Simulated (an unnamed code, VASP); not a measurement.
**CO2 in VASP and in the unnamed code**

```
C O
1.0
     2.66514   -2.22580   -0.06150
     2.66514    2.22580   -0.06150
    -0.15368    0.00000    6.41301
C O
2 4
Direct
  0.03282 0.99686 0.99830
  0.49686 0.53282 0.49830
  0.80575 0.19033 0.90271
  0.19181 0.78243 0.09899
  0.69033 0.30575 0.40271
  0.28243 0.69181 0.59899
```

Alike in both runs: task single point; functional PBE; k mesh 6 × 6 × 4; occupations gaussian, width 0.02 eV; no spin polarisation.

```csv
,VASP,unnamed code
version,VASP 6.6.1,unnamed code
potentials or method,"VASP PAW PBE potentials, release 64 (C, O)","scalar-relativistic, plane waves, PAW"
plane-wave cutoff (eV),520,420
valence electrons in the cell,32,32
```

|  | VASP | unnamed code | unnamed code less VASP |
| --- | --- | --- | --- |
| gap on the k mesh at the Fermi level (eV) | 6.67 | 6.69 | +0.016 |
| least direct gap on the mesh (eV) | 7.26 | 7.28 | +0.018 |
| pressure (GPa) | 37.9 | 34.9 | -3.02 |
| traceless stress, the component that is largest in VASP (GPa) | -34.81 | -31.57 | +3.242 |
| rms of the force components (eV/Å) | 6.435 | 5.867 | -0.5678 |

Atom by atom the forces differ by 0.582 eV/Å (rms over components). Both programs put the cell under a high pressure, so it lies far from rest at this level.

Noted on VASP's run: the standard files for N, O and F lose accuracy on very short bonds.
